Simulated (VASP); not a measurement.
# Ti4C (I4/mmm) in VASP: further runs

The runs below take Ti4C through single point, with PBE.

Program: VASP 6.6.1. These are calculated values, not measurements. Logs are shortened: lines on timing, memory, paths and dates and some standing lists are left out, and cuts for length are marked.

### 1 The cell of the first run

Symmetry: I4/mmm, No. 139, tetragonal system. Conventional cell: a = 7.126 Å, b = 7.126 Å, c = 2.840 Å, α = 90.00°, β = 90.00°, γ = 90.00°. Ti (site symmetry m2m) has 2 C at 2.30 Å and 8 Ti at 2.55 to 2.86 Å within 3.0 Å. Within 3.0 Å of C (site symmetry 4/mmm) lie 8 Ti at 2.30 Å and 2 C at 2.84 Å.

The cell was generated, and may not be a known phase.

### 2 Single point, PBE

Input file INCAR:

```
SYSTEM = Ti4C
  ALGO = Normal
  EDIFF = 1E-7
  ENCUT = 520
  GGA = PE
  ISIF = 2
  ISMEAR = 0
  LASPH = .True.
  LCHARG = .True.
  LELF = .True.
  LREAL = .False.
  LVHAR = .True.
  LWAVE = .False.
  NBANDS = 34
  NELM = 60
  PREC = Accurate
  SIGMA = 0.1
```

Input file KPOINTS:

```
k-points
0
Gamma
  14 14 14
  0 0 0
```

Input file POSCAR:

```
Ti4C
1.0
   -3.5630822215      3.5630822215      1.4201678068
    3.5630822215     -3.5630822215      1.4201678068
    3.5630822215      3.5630822215     -1.4201678068
Ti C
4 1
Direct
    0.2468522036      0.5000000000      0.7468522036
    0.5000000000      0.7531477964      0.2531477964
    0.5000000000      0.2468522036      0.7468522036
    0.7531477964      0.5000000000      0.2531477964
    0.0000000000      0.0000000000      0.0000000000
```

Potentials or basis: VASP PAW PBE potentials, release 64 (Ti_sv, C).

Started as:

```sh
> cat potpaw_PBE.64/Ti_sv/POTCAR potpaw_PBE.64/C/POTCAR > POTCAR
> mpirun -np 1 vasp_std > vasp.out
```

OUTCAR:

```text
SYSTEM = Ti4C
   EDIFF = 1E-7
   ENCUT = 520
   GGA = PE
   ISIF = 2
   ISMEAR = 0
   LASPH = .True.
   LREAL = .False.
   NELM = 60
   PREC = Accurate

 ion  position               nearest neighbor table
   1  0.247  0.500  0.747-   5 2.30   5 2.30   3 2.55   2 2.55   3 2.86   2 2.86   3 2.86   2 2.86

   2  0.500  0.753  0.253-   5 2.30   5 2.30   1 2.55   4 2.55   4 2.86   1 2.86   4 2.86   1 2.86

   3  0.500  0.247  0.747-   5 2.30   5 2.30   1 2.55   4 2.55   4 2.86   1 2.86   1 2.86   4 2.86

   4  0.753  0.500  0.253-   5 2.30   5 2.30   3 2.55   2 2.55   2 2.86   3 2.86   2 2.86   3 2.86

   5  0.000  0.000  0.000-   4 2.30   2 2.30   1 2.30   3 2.30   4 2.30   2 2.30   1 2.30   3 2.30

  LATTYP: Found a body centered tetragonal cell.
 ALAT       =     7.1261644430
 C/A-ratio  =     0.3985784550

  Lattice vectors:

 A1 = (  -3.5630822215,   3.5630822215,   1.4201678068)
 A2 = (   3.5630822215,  -3.5630822215,   1.4201678068)
 A3 = (   3.5630822215,   3.5630822215,  -1.4201678068)

Analysis of symmetry for initial positions (statically):
=====================================================================
 Subroutine PRICEL returns:
 Original cell was already a primitive cell.

 Routine SETGRP: Setting up the symmetry group for a
 body centered tetragonal supercell.

 Subroutine GETGRP returns: Found 16 space group operations
 (whereof 16 operations were pure point group operations)
 out of a pool of 16 trial point group operations.

The static configuration has the point symmetry D_4h.

Analysis of symmetry for dynamics (positions and initial velocities):
=====================================================================
 Subroutine PRICEL returns:
 Original cell was already a primitive cell.

 Routine SETGRP: Setting up the symmetry group for a
 body centered tetragonal supercell.

 Subroutine GETGRP returns: Found 16 space group operations
 (whereof 16 operations were pure point group operations)
 out of a pool of 16 trial point group operations.

The dynamic configuration has the point symmetry D_4h.

 Subroutine INISYM returns: Found 16 space group operations
 (whereof 16 operations are pure point group operations),
 and found     1 'primitive' translations

----------------------------------------------------------------------------------------

                                     Primitive cell
[... 91 lines left out ...]
   ISPIN  =      1    spin polarized calculation?
   LNONCOLLINEAR =      F non collinear calculations
   LSORBIT =      F    spin-orbit coupling
   LASPH  =      T    aspherical Exc in radial PAW
   ENCUT  =  520.0 eV  38.22 Ry    6.18 a.u.   9.73  9.73  9.73*2*pi/ulx,y,z
   NELM   =     60;   NELMIN=  2; NELMDL= -5     # of ELM steps
   EDIFF  = 0.1E-06   stopping-criterion for ELM
   LREAL  =      F    real-space projection
   EDIFFG = 0.1E-05   stopping-criterion for IOM
   NSW    =      0    number of steps for IOM
   IBRION =     -1    ionic relax: 0-MD 1-quasi-New 2-CG
   NFREE  =      0    steps in history (QN), initial steepest desc. (CG)
   ISIF   =      2    stress and relaxation
   ISYM   =      2    0-nonsym 1-usesym 2-fastsym
   POTIM  = 0.5000    time-step for ionic-motion
   TEBEG  =    0.0;   TEEND  =   0.0 temperature during run
   PSTRESS=    0.0 pullay stress
   NELECT =      52.0000    total number of electrons
   NUPDOWN=      -1.0000    fix difference up-down
   EMIN   =  10.00;   EMAX   =-10.00  energy-range for DOS
   EFERMI =   0.00;   METHOD = LEGACY
   ISMEAR =     0;   SIGMA  =   0.10  broadening in eV -4-tet -1-fermi 0-gaus
   EFERMI_NEDOS =   21; number of points for ismear=-14 and -15
   IALGO  =     38    algorithm
   IMIX   =      4    mixing-type and parameters
     AMIX     =   0.40;   BMIX     =  1.00
     AMIX_MAG =   1.60;   BMIX_MAG =  1.00
  volume/ion in A,a.u.               =      14.42        97.34
  Fermi-wavevector in a.u.,A,eV,Ry     =   1.467998  2.774114 29.320806  2.155018
  Thomas-Fermi vector in A             =   2.583549
   LORBIT       =      0    0 simple, 1 ext, 2 COOP (PROOUT), +10 PAW based schemes
   GGA     = PE    functional components
   LHFCALC =     F    Hartree Fock is set to
   AEXX    =    0.0000 exact exchange contribution
   IVDW    =     0    specifies the selected vdW correction
   LEPSILON=     F    determine dielectric tensor
   LRPA    =     F    only Hartree local field effects (RPA)
 non-spin polarized calculation
 Gauss-broadening in eV      SIGMA  =   0.10
  energy-cutoff  :      520.00
  volume of cell :       72.12
 maximum number of plane-waves:      1977
   NGX = 19   NGY = 19   NGZ = 19

 number of electron      52.0000001 magnetization

 Free energy of the ion-electron system (eV)
  ---------------------------------------------------
  ext. energy  EPLUGINS =         0.00000000
  ---------------------------------------------------
  free energy    TOTEN  =       -40.37809705 eV

  energy without entropy =      -40.34742252  energy(sigma->0) =      -40.36275979

 E-fermi :   8.7070     XC(G=0): -11.8233

 val. band max:        8.7051088339   @ k =   0.5000   0.5000   0.4286
 cond. band min:       8.7076076507   @ k =   0.5000   0.2857   0.0714
 fundamental gap:      0.0024988169
 Fermi energy:         8.7070349566

 k-point     1 :       0.0000    0.0000    0.0000
  band No.  band energies     occupation
      1     -48.0169      2.00000
      2     -47.8763      2.00000
      3     -47.8763      2.00000
      4     -47.7455      2.00000
      5     -24.6985      2.00000
      6     -24.6565      2.00000
[... 877 lines left out ...]
     33      10.9678      0.00000
     34      11.3716      0.00000

 [... further k-points ...]
[... 5 lines left out ...]
  --------------------------------------------------------------------------------------
  -------------------------------------------------------------------------------------
  Total       -0.0229732     -0.0229732     -0.0417292      0.0000000     -0.0000000     -0.0000000
  in kB       -0.5103638     -0.5103638     -0.9270415      0.0000000     -0.0000000     -0.0000000
  external PRESSURE =      -0.6492564 kB  Pullay stress =       0.0000000 kB

 VOLUME and BASIS-vectors are now :
 -----------------------------------------------------------------------------
  energy-cutoff  :      520.00
  volume of cell :       72.12
      direct lattice vectors                 reciprocal lattice vectors
    -3.563082222  3.563082222  1.420167807     0.000000000  0.140327943  0.352071070
     3.563082222 -3.563082222  1.420167807     0.140327943  0.000000000  0.352071070
     3.563082222  3.563082222 -1.420167807     0.140327943  0.140327943  0.000000000

 POSITION                                       TOTAL-FORCE (eV/Angst)
 -----------------------------------------------------------------------------------
      3.56308      1.75911      0.00000        -0.000000     -0.018577      0.000000
      1.80397      0.00000      1.42017         0.018577      0.000000     -0.000000
      1.75911      3.56308      0.00000        -0.018577      0.000000      0.000000
      0.00000      1.80397      1.42017        -0.000000      0.018577     -0.000000
      0.00000      0.00000      0.00000        -0.000000      0.000000      0.000000
 -----------------------------------------------------------------------------------
    total drift:                                0.000000      0.000000      0.000000

  FREE ENERGIE OF THE ION-ELECTRON SYSTEM (eV)
  ---------------------------------------------------
  free  energy   TOTEN  =       -40.3780970512 eV

  energy  without entropy=      -40.3474225228  energy(sigma->0) =      -40.36275979
```

OSZICAR:

```text
N       E                     dE             d eps       ncg     rms          rms(c)
DAV:   1     0.681162998707E+03    0.68116E+03   -0.26733E+04 16600   0.193E+03
DAV:   2     0.473506179073E+02   -0.63381E+03   -0.62081E+03 16610   0.569E+02
DAV:   3    -0.389506711902E+02   -0.86301E+02   -0.84200E+02 27090   0.178E+02
DAV:   4    -0.480570709904E+02   -0.91064E+01   -0.89953E+01 24640   0.554E+01
DAV:   5    -0.485644992761E+02   -0.50743E+00   -0.50691E+00 26672   0.117E+01    0.216E+01
DAV:   6    -0.407581978834E+02    0.78063E+01   -0.66375E+01 22392   0.477E+01    0.728E+00
DAV:   7    -0.403257327332E+02    0.43247E+00   -0.61913E+00 24094   0.132E+01    0.423E+00
DAV:   8    -0.403505503272E+02   -0.24818E-01   -0.35701E-01 22616   0.398E+00    0.187E+00
DAV:   9    -0.403732106253E+02   -0.22660E-01   -0.87633E-02 22108   0.201E+00    0.551E-01
DAV:  10    -0.403784459246E+02   -0.52353E-02   -0.22218E-02 24412   0.101E+00    0.147E-01
DAV:  11    -0.403781353320E+02    0.31059E-03   -0.11967E-03 24312   0.234E-01    0.562E-02
DAV:  12    -0.403781039024E+02    0.31430E-04   -0.93918E-05 23090   0.882E-02    0.147E-02
DAV:  13    -0.403780971576E+02    0.67449E-05   -0.20542E-05 23046   0.301E-02    0.800E-03
DAV:  14    -0.403780970198E+02    0.13774E-06   -0.36573E-06 23476   0.153E-02    0.294E-03
DAV:  15    -0.403780970512E+02   -0.31418E-07   -0.37319E-07 16636   0.390E-03
   1 F= -.40378097E+02 E0= -.40362760E+02  d E =-.306745E-01
```

It took 6.7 min on 1 thread of Intel Xeon 6975P-C (Granite Rapids), shared host; peak memory 0.58 GiB.

What came out:

```yaml
Free_energy: -40.3781 eV
Pressure: -0.1 GPa
Largest_force: 0.019 eV/Å
Band_gap_on_the_k_mesh: zero (bands 26 and 27 overlap by 0.78 eV)
```

Forces on the atoms (eV/Å):
```
Ti   0.000 -0.019  0.000
Ti   0.019  0.000  0.000
Ti  -0.019  0.000  0.000
Ti   0.000  0.019  0.000
C    0.000  0.000  0.000
```

### 3 Single point, PBE

Input file INCAR:

```
PREC = Accurate
ENCUT = 520
EDIFF = 1E-7
ISMEAR = 0
SIGMA = 0.1
LREAL = F
LASPH = T
NELM = 80
ALGO = Normal
ISIF = 2
LWAVE = F
LCHARG = F
GGA = PE
NBANDS = 34
```

Input file KPOINTS:

```
regular mesh
0
Gamma
  14 14 14
```

POSCAR is that of step 2.

Potentials or basis: VASP PAW PBE potentials, release 64 (Ti_sv, C).

Started as:

```sh
> cat potpaw_PBE.64/Ti_sv/POTCAR potpaw_PBE.64/C/POTCAR > POTCAR
> mpirun -np 1 vasp_std > vasp.out
```

Wall time 7 min (1 thread of Intel Xeon 6975P-C (Granite Rapids), shared host); peak memory 0.58 GiB.

The run converged. Its results:

```
Free energy            : -40.3781 eV
Pressure               : -0.1 GPa
Largest force          : 0.019 eV/Å
Band gap on the k mesh : zero (bands 26 and 27 overlap by 0.78 eV)
```

Forces in eV/Å, atoms in the order of the input:
```
Ti   0.000 -0.019  0.000
Ti   0.019  0.000  0.000
Ti  -0.019  0.000  0.000
Ti   0.000  0.019  0.000
C    0.000  0.000  0.000
```

Levels at points of the mesh, in eV from the Fermi level:
```
           k point  band 23  band 24  band 25  band 26  band 27  band 28  band 29  band 30
(0.00, 0.00, 0.00)    -0.96    -0.84    -0.18    -0.09     0.15     0.15     1.01     1.01
(0.50, 0.00, 0.00)    -1.43    -0.87    -0.18    -0.08     0.49     0.81     0.95     1.51
(0.50, 0.50, 0.00)    -1.17    -0.97    -0.93    -0.50    -0.31    -0.02     1.15     1.66
(0.50, 0.50, 0.50)    -1.09    -1.09    -0.64    -0.64    -0.03     0.72     0.94     1.35
```
